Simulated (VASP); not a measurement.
Set up this calculation in VASP 6.6.1, as the native input.

```
Task                   : single point
Functional             : PBE
Potentials or basis    : VASP PAW PBE potentials, release 64 (P, Ga_d, As_d)
Cutoff                 : 510 eV
k mesh                 : 6 × 4 × 4
Occupations            : fermi-dirac, width 0.02 eV
Spin                   : no spin polarisation
Dipole correction      : no
Further INCAR settings : ALGO = Normal; EDIFF = 1e-06; NBANDS = 61
```

The structure of Ga4As3P lies in POSCAR:

```
Ga4As3P
1.0
    4.0218347799      0.0000000000      0.0000000000
    0.0000000000      8.0402074467      0.0000000000
    0.0000000000      0.0000000000      5.6765831005
P Ga As
1 4 3
Direct
    0.0000000000      0.0000000000     -0.0001010274
    0.5000000000      0.0000000000      0.7630251160
    0.0000000000      0.7572492904      0.2455226569
    0.5000000000      0.5000000000      0.7459070118
    0.0000000000      0.2427507096      0.2455226569
    0.5000000000      0.7539632490      0.4999669796
    0.0000000000      0.5000000000      0.0001896264
    0.5000000000      0.2460367510      0.4999669796
```

These files were run (other wordings do the same):

INCAR

```
SYSTEM = Ga4As3P
ALGO = Normal ; EDIFF = 1E-6
ENCUT = 510 ; GGA = PE
GGA_COMPAT = .FALSE. ; ISIF = 2
ISMEAR = -1 ; LASPH = .TRUE.
LCHARG = .FALSE. ; LREAL = .FALSE.
LWAVE = .FALSE. ; NBANDS = 61
NELM = 120 ; PREC = Accurate
SIGMA = 0.02
```

KPOINTS

```
k-points
0
G
  6 4 4
  0 0 0
```

Potentials or basis: VASP PAW PBE potentials, release 64 (P, Ga_d, As_d).

Command:

```bash
$ cat potpaw_PBE.64/P/POTCAR potpaw_PBE.64/Ga_d/POTCAR potpaw_PBE.64/As_d/POTCAR > POTCAR
$ mpirun -np 1 vasp_std > vasp.out
```

Results of the run:

```json
{"Pressure": "0.1 GPa", "Largest force": "0.006 eV/Å", "Band gap on the k mesh": "0.47 eV"}
```

Caveat: semilocal functionals underestimate gaps, and a narrow one can read as zero.

Run time: 4.2 min on 1 thread of Intel(R) Xeon(R) 6975P-C (Granite Rapids) (shared host), peak memory 0.46 GiB.
